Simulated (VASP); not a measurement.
Wanted: the native input for a VASP 6.6.1 run.

* Task: single point
* Functional: PBEsol
* Potentials or basis: VASP PAW PBE potentials, release 64 (Ti_sv, Al)
* Cutoff: 520 eV
* k mesh: 16 × 16 × 16
* Occupations: gaussian, width 0.1 eV
* Spin: no spin polarisation
* Dipole correction: no
* Further INCAR settings: ALGO = Fast; EDIFF = 1e-06; NBANDS = 18

The structure of TiAl3 lies in POSCAR:

```
TiAl3
1.0
   -1.9077740734      1.9077740734      4.2769968073
    1.9077740734     -1.9077740734      4.2769968073
    1.9077740734      1.9077740734     -4.2769968073
Ti Al
1 3
Direct
    0.0000000000      0.0000000000      0.0000000000
    0.5000000000      0.5000000000      0.0000000000
    0.7500000000      0.2500000000      0.5000000000
    0.2500000000      0.7500000000      0.5000000000
```

These files were run (other wordings do the same):

INCAR

```
ALGO = Fast ; EDIFF = 1E-6
ENCUT = 520 ; GGA = PS
ISIF = 2 ; ISMEAR = 0
LASPH = T ; LCHARG = T
LELF = T ; LREAL = F
LVHAR = T ; LWAVE = F
NBANDS = 18 ; NELM = 100
PREC = Accurate ; SIGMA = 0.1
```

KPOINTS

```
k-points
0
Gamma
  16 16 16
```

Potentials or basis: VASP PAW PBE potentials, release 64 (Ti_sv, Al).

Run with:

```bash
$ cat potpaw_PBE.64/Ti_sv/POTCAR potpaw_PBE.64/Al/POTCAR > POTCAR
$ mpirun -np 1 vasp_std > vasp.out
```

Results of the run:

The pressure is 0.1 GPa and the band gap on the k mesh is zero (an odd number of electrons rules out a gap without spin polarisation).

Caveat: the PAW data sets were made with another functional, which shifts forces and pressure a little.

Run time: 22 min on 1 thread of Intel(R) Xeon(R) Platinum 8259CL CPU @ 2.50GHz (Skylake/Cascade Lake), with other jobs on the host, peak memory 0.52 GiB.
